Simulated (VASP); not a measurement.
**LiZr32O64 (a cell with a defect): single point with PBE**

LiZr32O64 (a cell with a defect):

```
CELL_PARAMETERS angstrom
10.37854 0.00000 -0.02348
0.00000 10.48344 0.00000
-1.78365 0.00000 10.60928
ATOMIC_POSITIONS crystal
Zr 0.36179 0.47894 0.39400
Zr 0.36214 0.27034 0.14406
Zr 0.13668 0.22976 0.35315
Zr 0.14023 0.01961 0.10364
Zr 0.36188 0.47712 0.89498
Zr 0.36545 0.27148 0.64059
Zr 0.14749 0.22356 0.83986
Zr 0.13972 0.01823 0.59962
Zr 0.36206 0.97811 0.39379
Zr 0.36218 0.77186 0.14520
Zr 0.13667 0.72844 0.35538
Zr 0.13796 0.52692 0.10639
Zr 0.36370 0.97532 0.89405
Zr 0.36332 0.77073 0.64473
Zr 0.13736 0.72748 0.85394
Zr 0.13745 0.52199 0.60441
Zr 0.86093 0.47926 0.39751
Zr 0.84986 0.27222 0.15181
Zr 0.63543 0.22828 0.35812
Zr 0.63661 0.02125 0.10457
Zr 0.86147 0.47790 0.89530
Zr 0.86208 0.27103 0.64704
Zr 0.63758 0.22786 0.85588
Zr 0.63840 0.02055 0.60577
Zr 0.86176 0.97796 0.39518
Zr 0.86095 0.77301 0.14502
Zr 0.63772 0.72814 0.35542
Zr 0.63560 0.52348 0.10465
Zr 0.86415 0.97983 0.89599
Zr 0.86244 0.77261 0.64534
Zr 0.63913 0.72786 0.85510
Zr 0.63881 0.52215 0.60555
O 0.03305 0.08517 0.42017
O 0.03260 0.17155 0.16771
O 0.27752 0.12655 0.00740
O 0.22357 0.37929 0.23532
O 0.27229 0.12100 0.25862
O 0.22519 0.37217 0.48554
O 0.46459 0.33493 0.32550
O 0.46306 0.41428 0.07464
O 0.03396 0.09522 0.92755
O 0.03376 0.16095 0.67092
O 0.27474 0.12922 0.50780
O 0.22655 0.37550 0.73505
O 0.27943 0.11657 0.75482
O 0.21669 0.36550 0.98705
O 0.46594 0.33476 0.82493
O 0.46803 0.41416 0.57421
O 0.03194 0.58644 0.42556
O 0.03153 0.66442 0.17530
O 0.27379 0.62733 0.01217
O 0.22540 0.87781 0.23747
O 0.27384 0.62257 0.26214
O 0.22538 0.87175 0.48657
O 0.46753 0.83700 0.32436
O 0.46762 0.91223 0.07411
O 0.03105 0.58750 0.92600
O 0.03223 0.66315 0.67543
O 0.27416 0.62866 0.51199
O 0.22580 0.87624 0.73676
O 0.27380 0.61908 0.76220
O 0.22508 0.87131 0.98760
O 0.46820 0.83440 0.82505
O 0.46670 0.91338 0.57487
O 0.53228 0.08575 0.42493
O 0.53298 0.16387 0.17469
O 0.77395 0.12971 0.01426
O 0.71976 0.38083 0.24104
O 0.77345 0.12347 0.26382
O 0.72512 0.37095 0.49047
O 0.96354 0.33586 0.32699
O 0.96480 0.41287 0.07732
O 0.53350 0.08467 0.92342
O 0.53521 0.16471 0.67362
O 0.77467 0.12808 0.51390
O 0.72707 0.37874 0.74025
O 0.77549 0.12165 0.76385
O 0.72323 0.37181 0.99077
O 0.97049 0.33271 0.83076
O 0.96712 0.41332 0.57777
O 0.53291 0.58661 0.42477
O 0.53167 0.66362 0.17496
O 0.77317 0.62836 0.01244
O 0.72518 0.87970 0.23769
O 0.77414 0.62238 0.26228
O 0.72540 0.87135 0.48822
O 0.96640 0.83639 0.32473
O 0.96869 0.91540 0.07578
O 0.53123 0.58542 0.92399
O 0.53356 0.66295 0.67510
O 0.77470 0.62842 0.51297
O 0.72608 0.87822 0.73842
O 0.77563 0.62170 0.76290
O 0.72725 0.87225 0.98773
O 0.96924 0.83998 0.82461
O 0.96821 0.91245 0.57315
Li 0.05013 0.27572 0.02889
```

```
Program                : VASP 6.6.1
Task                   : single point
Functional             : PBE
Potentials or basis    : VASP PAW PBE potentials, release 64 (Zr_sv, O, Li_sv)
Cutoff                 : 650 eV
k mesh                 : 1 × 1 × 1
Occupations            : fermi-dirac, width 0.01 eV
Spin                   : no spin polarisation
Dipole correction      : no
Charge                 : 1
Further INCAR settings : LREAL = Auto; ALGO = Normal; EDIFF = 1e-06; NBANDS = 440; NELECT = 770.0
```

```json
{"Largest force": "0.045 eV/Å"}
```

Forces on the atoms (eV/Å):
```
Zr  -0.019  0.016 -0.004
Zr  -0.019 -0.012 -0.004
Zr   0.013  0.016  0.002
Zr   0.015 -0.008  0.009
Zr  -0.036  0.006 -0.007
Zr  -0.027 -0.016  0.000
Zr  -0.012  0.010  0.035
Zr   0.017 -0.011  0.008
Zr  -0.022  0.018 -0.008
Zr  -0.016 -0.014 -0.005
Zr   0.020  0.016  0.010
Zr   0.027 -0.017 -0.001
Zr  -0.017  0.021 -0.011
Zr  -0.020 -0.016 -0.006
Zr   0.022  0.019  0.007
Zr   0.019 -0.021  0.009
Zr  -0.023  0.020 -0.010
Zr   0.004 -0.014 -0.019
Zr   0.023  0.016  0.000
Zr   0.019 -0.011  0.006
Zr  -0.011  0.013  0.000
Zr  -0.017 -0.015 -0.005
Zr   0.022  0.024  0.001
Zr   0.016 -0.014  0.003
Zr  -0.021  0.016 -0.008
Zr  -0.012 -0.020 -0.006
Zr   0.020  0.019  0.004
Zr   0.022 -0.025  0.009
Zr  -0.023  0.014 -0.007
Zr  -0.018 -0.020 -0.006
Zr   0.014  0.008  0.009
Zr   0.018 -0.020  0.006
O    0.000 -0.001  0.000
O   -0.006  0.000  0.003
O    0.003  0.000 -0.005
O   -0.009 -0.003  0.011
O    0.012 -0.001 -0.005
O   -0.010  0.001  0.010
O   -0.001 -0.004 -0.005
O    0.011  0.006  0.005
O    0.008  0.017 -0.007
O   -0.005 -0.003 -0.011
O    0.007  0.001 -0.009
O   -0.001  0.013  0.000
O    0.019 -0.007 -0.014
O   -0.015  0.003  0.014
O    0.003 -0.006 -0.005
O    0.006  0.007 -0.003
O    0.001  0.001 -0.005
O   -0.009  0.009  0.001
O    0.012  0.002 -0.011
O   -0.007 -0.001  0.010
O    0.007  0.002 -0.013
O   -0.006 -0.002  0.007
O    0.005 -0.005 -0.002
O    0.000 -0.003  0.006
O   -0.005  0.001 -0.002
O   -0.003  0.000 -0.002
O    0.010 -0.001 -0.013
O   -0.011 -0.002  0.008
O    0.011  0.005 -0.007
O   -0.011  0.001  0.007
O    0.001 -0.002  0.000
O   -0.001  0.000  0.002
O   -0.002 -0.004  0.001
O   -0.001  0.003  0.005
O    0.011 -0.003 -0.011
O   -0.017  0.005  0.014
O    0.005 -0.005 -0.003
O   -0.007  0.001  0.010
O    0.008 -0.008  0.006
O   -0.017  0.011  0.013
O   -0.006 -0.005  0.001
O    0.001  0.001  0.002
O    0.009  0.002 -0.011
O   -0.015 -0.003  0.005
O    0.009  0.000 -0.006
O   -0.009 -0.002  0.003
O    0.002 -0.004  0.008
O    0.003 -0.001  0.001
O   -0.002 -0.002 -0.001
O   -0.003  0.005  0.003
O    0.010  0.000 -0.006
O   -0.009 -0.002  0.009
O    0.010  0.002 -0.008
O   -0.008  0.002  0.008
O    0.001  0.001  0.000
O   -0.002 -0.003  0.003
O    0.002  0.005 -0.007
O   -0.003  0.003  0.002
O    0.010  0.001 -0.008
O   -0.006 -0.001  0.015
O    0.010  0.002 -0.007
O   -0.008  0.002  0.006
O    0.002  0.002  0.001
O    0.002  0.000  0.003
Li   0.024 -0.026 -0.027
```

Levels at points of the mesh, in eV from the Fermi level:
```tsv
k point	band 381	band 382	band 383	band 384	band 385	band 386	band 387	band 388	band 389	band 390
(0.00, 0.00, 0.00)	-0.76	-0.75	-0.56	-0.46	-0.39	3.24	3.43	3.45	3.56	3.63
```

It took 38 min on 1 thread of AMD EPYC 7R13, on a shared host, peak memory 1.4 GiB.

Caveat: the k points lie up to 0.61 Å⁻¹ apart; the cell carries a net charge on a neutralising background, which shifts energy and pressure; the cell is charged against a uniform background, so pressure and absolute levels hang on convention.
